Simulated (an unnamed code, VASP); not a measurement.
## V in VASP and in the unnamed code

```
V
1.0
    -1.49840    1.49840    1.49840
     1.49840   -1.49840    1.49840
     1.49840    1.49840   -1.49840
V
1
Direct
  0.00000 0.00000 0.00000
```

Alike in both runs: task single point; functional PBE; k mesh 20 × 20 × 20; occupations gaussian, width 0.05 eV; collinear spin.

```csv
,VASP,unnamed code
version,VASP 6.6.1,unnamed code
potentials or method,"VASP PAW PBE potentials, release 64 (V_sv)","scalar-relativistic, plane waves, PAW"
plane-wave cutoff (eV),520,420
valence electrons in the cell,13,13
```

```csv
,VASP,unnamed code,unnamed code less VASP
gap on the k mesh at the Fermi level (eV),none,none,-
pressure (GPa),0.2,0.0,-0.22
net moment per atom (μB),0.00,0.00,-0.001
```

A gap of «none» marks a metal or a gap that the smearing closes. The unnamed code's warnings: seeded moment not kept.
